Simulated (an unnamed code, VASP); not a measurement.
# Two plane-wave programs on Al6H

```
Al H
1.0
     5.71352    0.00000    0.00000
     0.00000    5.71352    0.00000
     0.00000    0.00000   22.17470
Al H
12 2
Direct
  0.25000 0.25000 0.18039
  0.25000 0.75000 0.18039
  0.75000 0.25000 0.18039
  0.75000 0.75000 0.18039
  0.00000 0.00000 0.27441
  0.00000 0.50000 0.27441
  0.50000 0.00000 0.27441
  0.50000 0.50000 0.27441
  0.25000 0.25000 0.36865
  0.25000 0.75000 0.36865
  0.75000 0.25000 0.36865
  0.75000 0.75000 0.36865
  0.25000 0.89665 0.43224
  0.25000 0.10335 0.43224
```

Alike in both runs: task single point; functional PBE; k mesh 5 × 5 × 1; occupations gaussian, width 0.1 eV; no spin polarisation.

|  | VASP | unnamed code |
| --- | --- | --- |
| version | VASP 6.6.1 | unnamed code |
| potentials or method | VASP PAW PBE potentials, release 64 (Al, H) | scalar-relativistic, plane waves, PAW |
| plane-wave cutoff (eV) | 520 | 420 |
| valence electrons in the cell | 38 | 38 |

|  | VASP | unnamed code | unnamed code less VASP |
| --- | --- | --- | --- |
| gap on the k mesh at the Fermi level (eV) | none | none | - |
| rms of the force components (eV/Å) | 0.299 | 0.298 | -0.0006 |
| work function, face that differs most (eV) | 4.27 | 4.26 | -0.003 |

Atom by atom the forces differ by 0.001 eV/Å (rms over components). A gap of «none» marks a metal or a gap that the smearing closes. With one functional, cell and mesh, what is left measures potentials, basis and numerics.

Cost of the runs:

- unnamed code: 35 s of wall time on 1 thread of an Arm Neoverse N1, started by `dft run input.yaml --threads 1 --pin off --max-ram 3072MiB --backend cpu --events-out ev --progress --plain --runs-dir out`.

Each time is that of a single run on a shared host, so it is rough. A time includes anything else that the run computed. The unnamed code was a development build. These times show the scale of the cost.
